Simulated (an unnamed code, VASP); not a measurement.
**Nb2Cu in VASP and in the unnamed code**

Contents of INCAR:

```
  PREC = Accurate
  ENCUT = 590
  EDIFF = 1E-7
  ISMEAR = 0
  SIGMA = 0.1
  LREAL = F
  LASPH = T
  NELM = 120
  ALGO = Normal
  ISIF = 3
  LWAVE = F
  LCHARG = F
  GGA = PE
  IBRION = 2
  NSW = 90
  EDIFFG = -0.04
  GGA_COMPAT = F
  NELMIN = 4
  KPAR = 8
```

The input KPOINTS:

```
Automatic mesh
0
Gamma
  6 6 4
```

The input POSCAR:

```
Nb2Cu
1.0
    3.5470455930      0.0000000000      0.0000000000
   -1.7735227965      3.0718315919      0.0000000000
    0.0000000000      0.0000000000      3.8298665040
Nb Cu
2 1
Direct
    0.3333333333      0.6666666667      0.5000000000
    0.6666666667      0.3333333333      0.5000000000
    0.0000000000      0.0000000000      0.0000000000
```

Input for the unnamed code:

```yaml
crystal:
  lattice:
    - [3.547045593, 0.0, 0.0]
    - [-1.7735227965, 3.0718315919, 0.0]
    - [0.0, 0.0, 3.829866504]
  atoms:
    - { symbol: Nb, position: [0.3333333333, 0.6666666667, 0.5] }
    - { symbol: Nb, position: [0.6666666667, 0.3333333333, 0.5] }
    - { symbol: Cu, position: [0.0, 0.0, 0.0] }
basis:
  ecutwfc: 420
kpoints:
  mp_grid: { grid: [6, 6, 4] }
hamiltonian:
  xc: pbe
scf:
  occupations: { method: gaussian, width: 0.1 }
  lower_state_search: "off"
output:
  forces: true
  stress: true
  eigenvalues: true
relax:
  adjacent_minimum: "off"
  f_tol: 0.04
  max_steps: 70
  cell: { stress_tol: 0.4 }
```

Alike in both runs: task relaxation of cell and atoms; functional PBE; k mesh 6 × 6 × 4; occupations gaussian, width 0.1 eV; no spin polarisation.

|  | VASP | unnamed code |
| --- | --- | --- |
| version | VASP 6.6.1 | unnamed code |
| potentials or method | VASP PAW PBE potentials, release 64 (Nb_sv, Cu) | scalar-relativistic, plane waves, PAW |
| plane-wave cutoff (eV) | 590 | 420 |
| valence electrons in the cell | 37 | 45 |

The unnamed code gave:

- gap on the k mesh at the Fermi level, each at its own relaxed structure (eV): none
- relaxed volume (Å³/atom): 16.51
- relaxed length of the cell vector where the two differ most in proportion (Å): 4.542

**Question.** What did VASP give for the same quantities?

**Answer.** gap on the k mesh at the Fermi level, each at its own relaxed structure (eV): none; relaxed volume (Å³/atom): 16.46; relaxed length of the cell vector where the two differ most in proportion (Å): 4.535.

A gap of «none» marks a metal or a gap that the smearing closes. VASP's potentials hold 37 valence electrons a cell and the unnamed code's 45, so a difference there can come from the potentials and not from the codes.

The k mesh is coarse, so the values compare programs but aren't converged. Noted on VASP's run: the volume moved by over 15 %.

How long it took:

- unnamed code: 48 s of wall time on 1 thread of an Intel Xeon at 2.7 GHz, started by `dft run input.yaml --threads 1 --pin off --max-ram 2560MiB --backend cpu --events-out ev --progress --plain --runs-dir out`.

Each run was timed once on a host shared with other jobs, which can slow it. The unnamed code's time covers its whole relaxation, of 16 steps. The unnamed code was a development build.
